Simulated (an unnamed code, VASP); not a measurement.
**Two plane-wave programs on Ga2Se**

```
Ga Se
1.0
     0.00000    3.10694    3.10694
     3.10694    0.00000    3.10694
     3.10694    3.10694    0.00000
Ga Se
2 1
Direct
  0.25000 0.25000 0.25000
  0.75000 0.75000 0.75000
  0.00000 0.00000 0.00000
```

Alike in both runs: task relaxation of cell and atoms; functional PBE; k mesh 6 × 6 × 6; occupations gaussian, width 0.1 eV; no spin polarisation.

```csv
,VASP,unnamed code
version,VASP 6.6.1,unnamed code
potentials or method,"VASP PAW PBE potentials, release 64 (Ga_d, Se), cutoff 600 eV","scalar-relativistic, plane waves, PAW"
valence electrons in the cell,32,42
```

```csv
,VASP,unnamed code,unnamed code less VASP
"gap on the k mesh at the Fermi level, each at its own relaxed structure (eV)",none,none,-
relaxed volume (Å³/atom),27.10,26.86,-0.239
relaxed cell length with the largest relative difference (Å),4.863,4.848,-0.0144
```

A gap of «none» marks a metal or a gap that the smearing closes. VASP's potentials hold 32 valence electrons a cell and the unnamed code's 42, so a difference there can come from the potentials and not from the codes.

Noted on VASP's run: the volume moved by over 15 %.

How long it took:

- unnamed code: 10 s of wall time on 1 thread of an Arm Neoverse V1, started by `dft run input.yaml --threads 1 --pin off --max-ram 2560MiB --backend cpu --events-out ev --progress --plain --runs-dir out`.

Each run was timed once on a shared host, so it is rough. The unnamed code's time covers its whole relaxation, of 5 steps. The unnamed code was a development build.
